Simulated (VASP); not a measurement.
# MgO in VASP: a series of runs

MgO is run at these levels: PBE; tasks: single point.

Everything below comes from runs of VASP 6.6.1. Logs are shortened: lines on timing, memory, paths and dates and some standing lists are left out, and cuts for length are marked.

### Step 1. The cell of the first run

The cell holds a slab with vacuum, 2 atoms: a = 3.222 Å, b = 3.222 Å, c = 28.000 Å, α = 90.00°, β = 90.00°, γ = 120.00°.

### Step 2. Single point, PBE

File INCAR:

```
PREC = Accurate
ENCUT = 520
EDIFF = 1E-6
ISMEAR = 0
SIGMA = 0.02
LREAL = F
LASPH = T
NELM = 120
ALGO = Normal
ISIF = 2
LWAVE = F
LCHARG = F
LDIPOL = T
IDIPOL = 3
DIPOL = 0.5 0.5 0.500
GGA = PE
NBANDS = 11
GGA_COMPAT = F
NELMDL = -8
```

File KPOINTS:

```
Automatic mesh
0
Gamma
  9 9 1
```

File POSCAR:

```
MgO
1.0
    3.2220000000      0.0000000000      0.0000000000
   -1.6110000000      2.7903338510      0.0000000000
    0.0000000000      0.0000000000     28.0000000000
Mg O
1 1
Direct
    0.3333333333      0.6666666667      0.5101964286
    0.6666666667      0.3333333333      0.4898035714
```

Potentials or basis: VASP PAW PBE potentials, release 64 (Mg, O).

Run with:

```sh
$ cat potpaw_PBE.64/Mg/POTCAR potpaw_PBE.64/O/POTCAR > POTCAR
$ mpirun -np 1 vasp_std > vasp.out
```

OUTCAR:

```text
PREC = Accurate
   ENCUT = 520
   EDIFF = 1E-6
   ISMEAR = 0
   LREAL = F
   LASPH = T
   NELM = 120
   ISIF = 2
   GGA = PE
   NELMDL = -8

 ion  position               nearest neighbor table
   1  0.333  0.667  0.510-   2 1.95   2 1.95   2 1.95
   2  0.667  0.333  0.490-   1 1.95   1 1.95   1 1.95

  LATTYP: Found a hexagonal cell.
 ALAT       =     3.2220000000
 C/A-ratio  =     8.6902545003

  Lattice vectors:

 A1 = (   3.2220000000,   0.0000000000,   0.0000000000)
 A2 = (  -1.6110000000,   2.7903338510,   0.0000000000)
 A3 = (   0.0000000000,   0.0000000000,  28.0000000000)

Analysis of symmetry for initial positions (statically):
=====================================================================
 Subroutine PRICEL returns:
 Original cell was already a primitive cell.

 Routine SETGRP: Setting up the symmetry group for a
 hexagonal supercell.

 Subroutine GETGRP returns: Found  6 space group operations
 (whereof  6 operations were pure point group operations)
 out of a pool of 24 trial point group operations.

The static configuration has the point symmetry C_3v.

Analysis of symmetry for dynamics (positions and initial velocities):
=====================================================================
 Subroutine PRICEL returns:
 Original cell was already a primitive cell.

 Routine SETGRP: Setting up the symmetry group for a
 hexagonal supercell.

 Subroutine GETGRP returns: Found  6 space group operations
 (whereof  6 operations were pure point group operations)
 out of a pool of 24 trial point group operations.

The dynamic configuration has the point symmetry C_3v.

 Subroutine INISYM returns: Found  6 space group operations
 (whereof  6 operations are pure point group operations),
 and found     1 'primitive' translations

----------------------------------------------------------------------------------------

                                     Primitive cell

  volume of cell :     251.7328

  direct lattice vectors                    reciprocal lattice vectors
     3.222000000  0.000000000  0.000000000     0.310366232  0.179190028  0.000000000
    -1.611000000  2.790333851  0.000000000     0.000000000  0.358380055  0.000000000
     0.000000000  0.000000000 28.000000000     0.000000000  0.000000000  0.035714286

  length of vectors
     3.222000000  3.222000000 28.000000000     0.358380055  0.358380055  0.035714286

  position of ions in fractional coordinates (direct lattice)
     0.333333333  0.666666667  0.510196429
     0.666666667  0.333333333  0.489803571

  ion indices of the primitive-cell ions
   primitive index   ion index
                 1           1
                 2           2

----------------------------------------------------------------------------------------

 KPOINTS: Automatic mesh

Automatic generation of k-mesh.
 Grid dimensions read from file:
 generate k-points for:    9    9    1

 Generating k-lattice:

  Cartesian coordinates                     Fractional coordinates (reciprocal lattice)
     0.034485137  0.019910003  0.000000000     0.111111111  0.000000000  0.000000000
     0.000000000  0.039820006  0.000000000     0.000000000  0.111111111  0.000000000
     0.000000000  0.000000000  0.035714286     0.000000000  0.000000000  1.000000000

  Length of vectors
     0.039820006  0.039820006  0.035714286

  Shift w.r.t. Gamma in fractional coordinates (k-lattice)
     0.000000000  0.000000000  0.000000000

 Subroutine IBZKPT returns following result:
 ===========================================

 Found     12 irreducible k-points:

 Following reciprocal coordinates:
            Coordinates               Weight
  0.000000  0.000000  0.000000      1.000000
  0.111111  0.000000  0.000000      6.000000
  0.222222 -0.000000  0.000000      6.000000
  0.333333  0.000000  0.000000      6.000000
  0.444444 -0.000000  0.000000      6.000000
  0.111111  0.111111  0.000000      6.000000
  0.222222  0.111111  0.000000     12.000000
  0.333333  0.111111  0.000000     12.000000
  0.444444  0.111111  0.000000      6.000000
  0.222222  0.222222  0.000000      6.000000
  0.333333  0.222222  0.000000     12.000000
  0.333333  0.333333  0.000000      2.000000
   k-points           NKPTS =     12   k-points in BZ     NKDIM =     12   number of bands    NBANDS=     11
   number of dos      NEDOS =    301   number of ions     NIONS =      2
   total plane-waves  NPLWV = 120960
   dimension x,y,z NGX =    24 NGY =   24 NGZ =  210
   dimension x,y,z NGXF=    48 NGYF=   48 NGZF=  420
   ions per type =               1   1
   NGX,Y,Z   is equivalent  to a cutoff of  12.38, 12.38, 12.47 a.u.
   NGXF,Y,Z  is equivalent  to a cutoff of  24.77, 24.77, 24.94 a.u.
 SYSTEM =  unknown system
   PREC   = accura    normal or accurate (medium, high low for compatibility)
   ISTART =      0    job   : 0-new  1-cont  2-samecut
   ICHARG =      2    charge: 1-file 2-atom 10-const
   ISPIN  =      1    spin polarized calculation?
   LNONCOLLINEAR =      F non collinear calculations
   LSORBIT =      F    spin-orbit coupling
   LASPH  =      T    aspherical Exc in radial PAW
   ENCUT  =  520.0 eV  38.22 Ry    6.18 a.u.   5.99  5.99 52.06*2*pi/ulx,y,z
   NELM   =    120;   NELMIN=  2; NELMDL= -8     # of ELM steps
   EDIFF  = 0.1E-05   stopping-criterion for ELM
   LREAL  =      F    real-space projection
   EDIFFG = 0.1E-04   stopping-criterion for IOM
   NSW    =      0    number of steps for IOM
   IBRION =     -1    ionic relax: 0-MD 1-quasi-New 2-CG
   NFREE  =      0    steps in history (QN), initial steepest desc. (CG)
   ISIF   =      2    stress and relaxation
   ISYM   =      2    0-nonsym 1-usesym 2-fastsym
   POTIM  = 0.5000    time-step for ionic-motion
   TEBEG  =    0.0;   TEEND  =   0.0 temperature during run
   PSTRESS=    0.0 pullay stress
   NELECT =       8.0000    total number of electrons
   NUPDOWN=      -1.0000    fix difference up-down
   EMIN   =  10.00;   EMAX   =-10.00  energy-range for DOS
   EFERMI =   0.00;   METHOD = LEGACY
   ISMEAR =     0;   SIGMA  =   0.02  broadening in eV -4-tet -1-fermi 0-gaus
   EFERMI_NEDOS =   21; number of points for ismear=-14 and -15
   IALGO  =     38    algorithm
   IMIX   =      4    mixing-type and parameters
     AMIX     =   0.40;   BMIX     =  1.00
     AMIX_MAG =   1.60;   BMIX_MAG =  1.00
  volume/ion in A,a.u.               =     125.87       849.39
  Fermi-wavevector in a.u.,A,eV,Ry     =   0.518551  0.979920  3.658542  0.268895
  Thomas-Fermi vector in A             =   1.535500
   LORBIT       =      0    0 simple, 1 ext, 2 COOP (PROOUT), +10 PAW based schemes
   GGA     = PE    functional components
   LHFCALC =     F    Hartree Fock is set to
   AEXX    =    0.0000 exact exchange contribution
   IVDW    =     0    specifies the selected vdW correction
   LEPSILON=     F    determine dielectric tensor
   LRPA    =     F    only Hartree local field effects (RPA)
 non-spin polarized calculation
 Gauss-broadening in eV      SIGMA  =   0.02
  energy-cutoff  :      520.00
  volume of cell :      251.73
 maximum number of plane-waves:      6852
 NGX is ok and might be reduce to    24
   NGX = 11   NGY = 11   NGZ =105

 number of electron       8.0000003 magnetization

 dipolmoment           0.000000      0.000000     -0.229648 electrons x Angstroem

 Free energy of the ion-electron system (eV)
  ---------------------------------------------------
  ext. energy  EPLUGINS =         0.00000000
  ---------------------------------------------------
  free energy    TOTEN  =       -10.19850545 eV

  energy without entropy =      -10.19850545  energy(sigma->0) =      -10.19850545

 E-fermi :  -5.0056     XC(G=0):  -1.4534

 val. band max:       -5.1539281110   @ k =   0.0000   0.0000   0.0000
 cond. band min:      -3.5650668107   @ k =   0.0000   0.0000   0.0000
 fundamental gap:      1.5888613003
 Fermi energy:        -5.0055872613

 k-point     1 :       0.0000    0.0000    0.0000
  band No.  band energies     occupation
      1     -20.5356      2.00000
      2      -6.7943      2.00000
      3      -5.1539      2.00000
      4      -5.1539      2.00000
      5      -3.5651      0.00000
      6      -1.6150      0.00000
      7      -1.0616      0.00000
      8      -0.0655      0.00000
      9       1.1567      0.00000
     10       2.1824      0.00000
     11       2.8758      0.00000

 k-point     2 :       0.1111    0.0000    0.0000
  band No.  band energies     occupation
      1     -20.4869      2.00000
      2      -6.6893      2.00000
      3      -5.4774      2.00000
      4      -5.1926      2.00000
      5      -3.3378      0.00000
      6      -1.3704      0.00000
      7      -0.8140      0.00000
      8       0.1919      0.00000
      9       1.4343      0.00000
     10       2.4266      0.00000
     11       3.1081      0.00000

 k-point     3 :       0.2222   -0.0000    0.0000
  band No.  band energies     occupation
      1     -20.3611      2.00000
      2      -6.5546      2.00000
      3      -5.9670      2.00000
      4      -5.2882      2.00000
      5      -2.7725      0.00000
      6      -0.6569      0.00000
      7      -0.0958      0.00000
      8       0.9248      0.00000
      9       2.2057      0.00000
     10       3.1034      0.00000
     11       3.7884      0.00000

 k-point     4 :       0.3333    0.0000    0.0000
  band No.  band energies     occupation
      1     -20.2131      2.00000
      2      -6.9632      2.00000
      3      -5.7770      2.00000
      4      -5.3932      2.00000
      5      -1.9048      0.00000
      6       0.5108      0.00000
      7       1.0722      0.00000
      8       2.0859      0.00000
      9       3.0530      0.00000
     10       3.4723      0.00000
     11       4.3594      0.00000

 k-point     5 :       0.4444   -0.0000    0.0000
  band No.  band energies     occupation
      1     -20.1135      2.00000
      2      -7.3042      2.00000
      3      -5.5081      2.00000
      4      -5.4597      2.00000
      5      -0.7101      0.00000
      6       1.1293      0.00000
      7       2.1521      0.00000
      8       2.7089      0.00000
      9       3.6934      0.00000
     10       4.2029      0.00000
     11       4.7258      0.00000

 k-point     6 :       0.1111    0.1111    0.0000
  band No.  band energies     occupation
      1     -20.3996      2.00000
      2      -6.5485      2.00000
      3      -5.8618      2.00000
      4      -5.2902      2.00000
      5      -2.9506      0.00000
      6      -0.8925      0.00000
      7      -0.3323      0.00000
      8       0.6855      0.00000
      9       1.9582      0.00000
     10       2.8925      0.00000
     11       3.5664      0.00000

 k-point     7 :       0.2222    0.1111    0.0000
  band No.  band energies     occupation
      1     -20.2624      2.00000
      2      -6.7318      2.00000
      3      -5.8810      2.00000
      4      -5.4598      2.00000
      5      -2.2425      0.00000
      6       0.0466      0.00000
      7       0.6088      0.00000
      8       1.6320      0.00000
      9       2.9253      0.00000
     10       3.6873      0.00000
     11       4.3250      0.00000

 k-point     8 :       0.3333    0.1111    0.0000
  band No.  band energies     occupation
      1     -20.1379      2.00000
      2      -7.1106      2.00000
      3      -5.6294      2.00000
      4      -5.5601      2.00000
      5      -1.2009      0.00000
      6       1.4317      0.00000
      7       1.9698      0.00000
      8       2.2873      0.00000
      9       3.0441      0.00000
     10       4.3145      0.00000
     11       5.0269      0.00000

 k-point     9 :       0.4444    0.1111    0.0000
  band No.  band energies     occupation
      1     -20.0877      2.00000
      2      -7.2613      2.00000
      3      -5.6754      2.00000
      4      -5.4332      2.00000
      5      -0.0832      0.00000
      6       0.7157      0.00000
      7       3.2458      0.00000
      8       3.3429      0.00000
      9       3.8158      0.00000
     10       3.9079      0.00000
     11       4.6906      0.00000

 k-point    10 :       0.2222    0.2222    0.0000
  band No.  band energies     occupation
      1     -20.1479      2.00000
      2      -6.9362      2.00000
      3      -5.8016      2.00000
      4      -5.6035      2.00000
      5      -1.3602      0.00000
      6       1.2100      0.00000
      7       1.7707      0.00000
      8       2.7661      0.00000
      9       3.3929      0.00000
     10       4.0939      0.00000
     11       4.3946      0.00000

 k-point    11 :       0.3333    0.2222    0.0000
  band No.  band energies     occupation
      1     -20.0719      2.00000
      2      -7.0073      2.00000
      3      -6.0946      2.00000
      4      -5.3982      2.00000
      5      -0.1309      0.00000
      6       1.6907      0.00000
      7       2.8229      0.00000
      8       3.3503      0.00000
      9       3.8029      0.00000
     10       4.4924      0.00000
     11       4.9855      0.00000

 k-point    12 :       0.3333    0.3333    0.0000
  band No.  band energies     occupation
      1     -20.0460      2.00000
      2      -6.7123      2.00000
      3      -6.5468      2.00000
      4      -5.3302      2.00000
      5       1.0287      0.00000
      6       1.1843      0.00000
      7       2.5351      0.00000
      8       4.6049      0.00000
      9       4.7256      0.00000
     10       4.8456      0.00000
     11       5.2136      0.00000

------------------------ aborting loop because EDIFF is reached ----------------------------------------

 vacuum level on the upper side and lower side of the slab       (xc-potential included)        -2.310         2.257

  FORCE on cell =-STRESS in cart. coord.  units (eV):
  Direction    XX          YY          ZZ          XY          YZ          ZX
  --------------------------------------------------------------------------------------
  -------------------------------------------------------------------------------------
  Total        0.3987789      0.3987789     -1.4931912      0.0000000     -0.0000000      0.0000000
  in kB        2.5380663      2.5380663     -9.5035591      0.0000000     -0.0000000      0.0000000
  external PRESSURE =      -1.4758088 kB  Pullay stress =       0.0000000 kB

 VOLUME and BASIS-vectors are now :
 -----------------------------------------------------------------------------
  energy-cutoff  :      520.00
  volume of cell :      251.73
      direct lattice vectors                 reciprocal lattice vectors
     3.222000000  0.000000000  0.000000000     0.310366232  0.179190028  0.000000000
    -1.611000000  2.790333851  0.000000000     0.000000000  0.358380055  0.000000000
     0.000000000  0.000000000 28.000000000     0.000000000  0.000000000  0.035714286

 POSITION                                       TOTAL-FORCE (eV/Angst)
 -----------------------------------------------------------------------------------
     -0.00000      1.86022     14.28550        -0.000000      0.000000     -2.610360
      1.61100      0.93011     13.71450         0.000000     -0.000000      2.610360
 -----------------------------------------------------------------------------------
    total drift:                               -0.000000      0.000000     -0.000182

  FREE ENERGIE OF THE ION-ELECTRON SYSTEM (eV)
  ---------------------------------------------------
  free  energy   TOTEN  =       -10.1985054455 eV

  energy  without entropy=      -10.1985054455  energy(sigma->0) =      -10.19850545

 vacuum level on the upper side and lower side of the slab        -1.727         2.923
```

Run time: 64 s. Hardware: 1 thread of Intel Xeon (Emerald Rapids), shared host; peak memory 0.34 GiB.

What came out:

| Item | Value |
| --- | --- |
| Free energy | -10.1985 eV |
| Largest force | 2.610 eV/Å |
| Band gap on the k mesh | 1.59 eV |

Forces in eV/Å, atoms in the order of the input:
```
Mg   0.000  0.000 -2.610
O    0.000  0.000  2.610
```

### Step 3. Single point, PBE

This run uses another cell than the first one.

File INCAR:

```
SYSTEM = MgO
PREC = Accurate ; ENCUT = 520
EDIFF = 1E-6 ; ISMEAR = 0
SIGMA = 0.02 ; LREAL = .False.
LASPH = .True. ; NELM = 120
ALGO = Normal ; ISIF = 2
LWAVE = .False. ; LCHARG = .False.
LDIPOL = .True. ; IDIPOL = 3
DIPOL = 0.5 0.5 0.500 ; GGA = PE
NBANDS = 11 ; GGA_COMPAT = .False.
NELMDL = -8
```

File KPOINTS:

```
Automatic mesh
0
Gamma
  9 9 1
  0 0 0
```

File POSCAR:

```
MgO
1.0
    3.1790000000      0.0000000000      0.0000000000
   -1.5895000000      2.7530947586      0.0000000000
    0.0000000000      0.0000000000     28.0000000000
Mg O
1 1
Direct
    0.3333333333      0.6666666667      0.5153035714
    0.6666666667      0.3333333333      0.4846964286
```

Potentials or basis: VASP PAW PBE potentials, release 64 (Mg, O).

Run with:

```sh
$ cat potpaw_PBE.64/Mg/POTCAR potpaw_PBE.64/O/POTCAR > POTCAR
$ mpirun -np 1 vasp_std > vasp.out
```

Run time: 59 s. Hardware: 1 thread of Intel Xeon 8481C, shared host; peak memory 0.35 GiB.

The run converged. Its results:

| Quantity | Value |
| --- | --- |
| Free energy | -9.2644 eV |
| Largest force | 3.855 eV/Å |
| Band gap on the k mesh | 0.40 eV |

Forces in eV/Å, atoms in the order of the input:
```
Mg   0.000  0.000 -3.855
O    0.000  0.000  3.855
```

Levels at points of the mesh, in eV from the valence-band top:
| k point | band 2 | band 3 | band 4 | band 5 | band 6 | band 7 |
| --- | --- | --- | --- | --- | --- | --- |
| (0.00, 0.00, 0.00) | -2.67 | 0.00 | 0.00 | 0.40 | 2.66 | 3.27 |

Caveat: semilocal functionals underestimate gaps, and a narrow one can read as zero.

[end of part 1 of 2]
